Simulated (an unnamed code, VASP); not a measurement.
# ZrB: VASP beside the unnamed code

INCAR

```
SYSTEM = ZrB
PREC = Accurate
ENCUT = 600
EDIFF = 1E-6
ISMEAR = 0
SIGMA = 0.2
LREAL = .False.
LASPH = .True.
NELM = 60
ALGO = Normal
ISIF = 3
LWAVE = .False.
LCHARG = .False.
GGA = PE
IBRION = 2
NSW = 36
EDIFFG = -0.08
```

The input KPOINTS:

```
regular mesh
0
Gamma
  7 7 7
  0 0 0
```

Contents of POSCAR:

```
ZrB
1.0
    1.5623114200      0.9020009200      5.4433883700
   -1.5623114200      0.9020009200      5.4433883700
    0.0000000000     -1.8040018400      5.4433883700
Zr B
2 2
Direct
    0.9046298900      0.9046298900      0.9046298900
    0.0953701100      0.0953701100      0.0953701100
    0.6305913300      0.6305913300      0.6305913300
    0.3694086700      0.3694086700      0.3694086700
```

Input for the unnamed code:

```yaml
crystal:
  lattice:
    - [1.56231142, 0.90200092, 5.44338837]
    - [-1.56231142, 0.90200092, 5.44338837]
    - [0.0, -1.80400184, 5.44338837]
  atoms:
    - { symbol: Zr, position: [0.90462989, 0.90462989, 0.90462989] }
    - { symbol: Zr, position: [0.09537011, 0.09537011, 0.09537011] }
    - { symbol: B, position: [0.63059133, 0.63059133, 0.63059133] }
    - { symbol: B, position: [0.36940867, 0.36940867, 0.36940867] }
basis:
  ecutwfc: 420
kpoints:
  mp_grid: { grid: [7, 7, 7] }
hamiltonian:
  xc: pbe
scf:
  occupations: { method: gaussian, width: 0.2 }
  lower_state_search: "off"
output:
  forces: true
  stress: true
  eigenvalues: true
relax:
  adjacent_minimum: "off"
  f_tol: 0.08
  max_steps: 16
  cell: { stress_tol: 0.8 }
```

Change from the starting cell: species swapped into the TePt type (R-3m, No. 166).

Alike in both runs: task relaxation of cell and atoms; functional PBE; k mesh 7 × 7 × 7; occupations gaussian, width 0.2 eV; no spin polarisation.

|  | VASP | unnamed code |
| --- | --- | --- |
| version | VASP 6.6.1 | unnamed code |
| potentials or method | VASP PAW PBE potentials, release 64 (Zr_sv, B) | scalar-relativistic, plane waves, PAW |
| plane-wave cutoff (eV) | 600 | 420 |
| valence electrons in the cell | 30 | 30 |

The unnamed code gave:

- gap on the k mesh at the Fermi level, each at its own relaxed structure (eV): none
- relaxed volume (Å³/atom): 13.86
- relaxed length of the cell vector where the two differ most in proportion (Å): 6.552

Task: Which values does VASP return?

Result: gap on the k mesh at the Fermi level, each at its own relaxed structure (eV): none; relaxed volume (Å³/atom): 13.90; relaxed length of the cell vector where the two differ most in proportion (Å): 6.574.

A gap of «none» marks a metal or a gap that the smearing closes.

Noted on VASP's run: the volume moved by over 15 %.

Run times:

|  | VASP | unnamed code |
| --- | --- | --- |
| wall time | not given | 18 s |
| run on | 1 core | 1 thread |
| processor | Intel Xeon Platinum 8375C (Ice Lake) | Arm Neoverse V2 |
| launch command | `mpirun -np 1 vasp_std > vasp.out` | `dft run input.yaml --threads 1 --pin off --max-ram 2560MiB --backend cpu --events-out ev --progress --plain --runs-dir out` |

Each run was timed once on a shared host, so it is rough. The unnamed code's time covers its whole relaxation, of 9 steps. The unnamed code was a development build.
